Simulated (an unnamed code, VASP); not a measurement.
Two plane-wave programs on MnO

```
Mn O
1.0
     0.00000    2.22003   -2.22003
     0.00000    2.22003    2.22003
     4.44006    0.00000    0.00000
Mn O
2 2
Cartesian
  0.0000 0.0000 0.0000
  2.2200 2.2200 0.0000
  2.2200 2.2200 2.2200
  4.4401 4.4401 2.2200
```

Alike in both runs: task single point; functional PBE; k mesh 8 × 8 × 6; occupations gaussian, width 0.05 eV; collinear spin.

```csv
,VASP,unnamed code
version,VASP 6.6.1,unnamed code
potentials or method,"VASP PAW PBE potentials, release 64 (Mn_pv, O)","scalar-relativistic, plane waves, PAW"
plane-wave cutoff (eV),600,420
valence electrons in the cell,38,42
```

The unnamed code gave:

- gap on the k mesh at the Fermi level (eV): none
- pressure (GPa): 1.0
- net moment per atom (μB): 0.00
- size of the moment on the site where the two differ most (μB): 4.10

Problem. Which values does VASP return?

Solution. gap on the k mesh at the Fermi level (eV): none; pressure (GPa): 1.0; net moment per atom (μB): 0.00; size of the moment on the site where the two differ most (μB): 4.39.

Site moments also hang on the region over which each program counts them. A gap of «none» marks a metal or a gap that the smearing closes. VASP's potentials hold 38 valence electrons a cell and the unnamed code's 42, so a difference there can come from the potentials and not from the codes.

Run times:

- unnamed code: 4.3 s of wall time on 2 threads of an Intel Xeon Platinum 8175M (Skylake/Cascade Lake), started by `dft run input.yaml --threads 2 --pin off --max-ram 5120MiB --backend cpu --events-out ev --progress --plain --runs-dir out`.

Each run was timed once on a shared host, so it is rough. A run may also have computed things that aren't shown. The unnamed code was a development build. These times show the scale of the cost.
